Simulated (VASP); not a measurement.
Write the native input for VASP 6.6.1 that does the following.

```
Task                   : single point
Functional             : PBE
Potentials or basis    : VASP PAW PBE potentials, release 64 (Yb)
Cutoff                 : 520 eV
k mesh                 : 8 × 8 × 12
Occupations            : fermi-dirac, width 0.1 eV
Spin                   : no spin polarisation
Dipole correction      : no
Further INCAR settings : ALGO = Normal; EDIFF = 1e-06; NBANDS = 43
```

The structure of Yb lies in POSCAR:

```
Yb
1.0
    5.9011126308      0.0000000000      0.0000000000
   -2.9505563154      5.1105134489      0.0000000000
    0.0000000000      0.0000000000      3.5144852078
Yb
3
Direct
    1.0000000000      1.0000000000      0.0000000000
    0.3333333333      0.6666666667      0.5000000000
    0.6666666667      0.3333333333      0.5000000000
```

This isn't the form of Yb at room conditions, which is fcc.

One way to write it, as run:

INCAR

```
SYSTEM = Yb
  ALGO = Normal
  EDIFF = 1E-6
  ENCUT = 520
  GGA = PE
  ISIF = 2
  ISMEAR = -1
  LASPH = .True.
  LCHARG = .False.
  LREAL = .False.
  LWAVE = .False.
  NBANDS = 43
  NELM = 100
  PREC = Accurate
  SIGMA = 0.1
```

KPOINTS

```
k-points
0
Gamma
  8 8 12
  0 0 0
```

Potentials or basis: VASP PAW PBE potentials, release 64 (Yb).

The run is started by

```bash
$ cat potpaw_PBE.64/Yb/POTCAR > POTCAR
$ mpirun -np 1 vasp_std > vasp.out
```

Results of the run:

- Pressure: -0.6 GPa
- Band gap on the k mesh: zero (bands 36 and 37 overlap by 0.43 eV)

Caveat: spin-orbit coupling is left out, which moves the levels of the heavy elements.

It took 45 min on 1 thread of Intel(R) Xeon(R) Platinum 8259CL CPU @ 2.50GHz (Skylake/Cascade Lake), with other jobs on the host, peak memory 0.44 GiB.
